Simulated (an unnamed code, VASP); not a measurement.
# Al2O3 in VASP and in the unnamed code

INCAR

```
PREC     = Accurate       # precision mode
ENCUT    = 600            # plane-wave cutoff, eV
EDIFF    = 1E-6           # SCF threshold, eV
ISMEAR   = 0              # smearing method
SIGMA    = 0.05           # smearing width, eV
LREAL    = False          # projectors in reciprocal space
LASPH    = True           # aspherical terms in the spheres
NELM     = 200            # most SCF steps
ALGO     = Normal         # electronic algorithm
ISIF     = 2              # what is computed and relaxed
LWAVE    = False          # write WAVECAR
LCHARG   = False          # write CHGCAR
ISPIN    = 2              # spin polarisation
MAGMOM   = 0 0 0 0 0      # initial moments
LORBIT   = 11             # projections on sites
GGA      = PE             # functional
IVDW     = 12             # dispersion correction
NBANDS   = 24             # bands
GGA_COMPAT= False
```

Contents of KPOINTS:

```
Automatic mesh
0
Gamma
  9 9 4
```

POSCAR

```
Al2O3
1.0
    2.8924537055      0.0000000000      0.0000000000
   -1.4462268528      2.5049383882      0.0000000000
    0.0000000000      0.0000000000      7.3605135856
Al O
2 3
Direct
    0.0000000000      0.0000000000      0.1907358529
    0.0000000000      0.0000000000      0.8092641471
    0.3333333333      0.6666666667      0.2977981479
    0.6666666667      0.3333333333      0.0000000000
    0.3333333333      0.6666666667      0.7022018521
```

Input for the unnamed code:

```yaml
crystal:
  lattice:
    - [2.8924537055, 0.0, 0.0]
    - [-1.4462268528, 2.5049383882, 0.0]
    - [0.0, 0.0, 7.3605135856]
  atoms:
    - { symbol: Al, position: [0.0, 0.0, 0.1907358529] }
    - { symbol: Al, position: [0.0, 0.0, 0.8092641471] }
    - { symbol: O, position: [0.3333333333, 0.6666666667, 0.2977981479] }
    - { symbol: O, position: [0.6666666667, 0.3333333333, 0.0] }
    - { symbol: O, position: [0.3333333333, 0.6666666667, 0.7022018521] }
basis:
  ecutwfc: 520.0
kpoints:
  mp_grid: { grid: [9, 9, 4] }
hamiltonian:
  xc: pbe
  pseudopotentials: { kind: paw, paw: { folder: soft_1 } }
  dispersion: d3bj
scf:
  occupations: { method: gaussian, width: 0.05 }
  algorithm: density_mixing
output:
  forces: true
  eigenvalues: true
  stress: true
magnetization:
  spin_polarized: true
```

Alike in both runs: task single point; functional PBE; dispersion D3(BJ); k mesh 9 × 9 × 4; occupations gaussian, width 0.05 eV; collinear spin.

|  | VASP | unnamed code |
| --- | --- | --- |
| version | VASP 6.6.1 | unnamed code |
| potentials or method | VASP PAW PBE potentials, release 64 (Al, O) | scalar-relativistic, plane waves, PAW |
| plane-wave cutoff (eV) | 600 | 520 |
| valence electrons in the cell | 24 | 24 |

VASP gave:

```
gap on the k mesh at the Fermi level (eV)                     : 3.82
pressure (GPa)                                                : -11.0
traceless stress, the component that is largest in VASP (GPa) : -0.63
rms of the force components (eV/Å)                            : 0.952
```

Q: Estimate the unnamed code's values.

A: gap on the k mesh at the Fermi level (eV): 3.85; pressure (GPa): -10.8; traceless stress, the component that is largest in VASP (GPa): -0.38; rms of the force components (eV/Å): 0.939.

Atom by atom the forces differ by 0.013 eV/Å (rms over components). The unnamed code's warnings: no starting moments.

Run times:

- unnamed code: 9.2 s of wall time on 1 thread of an Arm Neoverse N1, started by `dft run input.yaml --threads 1 --pin off --max-ram 2048MiB --backend cpu --events-out ev --progress --plain --runs-dir out`.

Each time is that of a single run on a host shared with other jobs, which can slow it. A time includes anything else that the run computed. The unnamed code was a development build. These times show the scale of the cost.
